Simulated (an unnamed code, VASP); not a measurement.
## Y3V in VASP and in the unnamed code

```
Y V
1.0
     0.00000    3.81222    3.81222
     3.81222    0.00000    3.81222
     3.81222    3.81222    0.00000
Y V
3 1
Cartesian
  1.9061 1.9061 1.9061
  5.7183 5.7183 5.7183
  3.8122 3.8122 3.8122
  0.0000 0.0000 0.0000
```

Alike in both runs: task single point; functional r2SCAN; k mesh 10 × 10 × 10; occupations gaussian, width 0.1 eV; no spin polarisation.

|  | VASP | unnamed code |
| --- | --- | --- |
| version | VASP 6.6.1 | unnamed code |
| potentials or method | VASP PAW PBE potentials, release 64 (Y_sv, V_sv) | scalar-relativistic, plane waves, PAW |
| plane-wave cutoff (eV) | 520 | 500 |
| valence electrons in the cell | 46 | 46 |

The unnamed code gave:

* gap on the k mesh at the Fermi level (eV): none
* pressure (GPa): -1.9

Question: Which values does VASP return?

Answer: gap on the k mesh at the Fermi level (eV): none; pressure (GPa): -1.8.

VASP's potentials were made for PBE, not for r2SCAN. A gap of «none» marks a metal or a gap that the smearing closes.

How long it took:

|  | VASP | unnamed code |
| --- | --- | --- |
| wall time | not given | 37 s |
| run on | 1 core | 1 thread |
| processor | Intel Xeon Platinum 8375C (Ice Lake) | Intel Xeon at 2.5 GHz (Skylake/Cascade Lake) |
| launch command | `mpirun -np 1 vasp_std > vasp.out` | `dft run input.yaml --threads 1 --pin off --max-ram 2560MiB --backend cpu --events-out ev --progress --plain --runs-dir out` |

Each run was timed once on a shared host, so it is rough. A run may also have computed things that aren't shown. The unnamed code was a development build. These times show the scale of the cost.
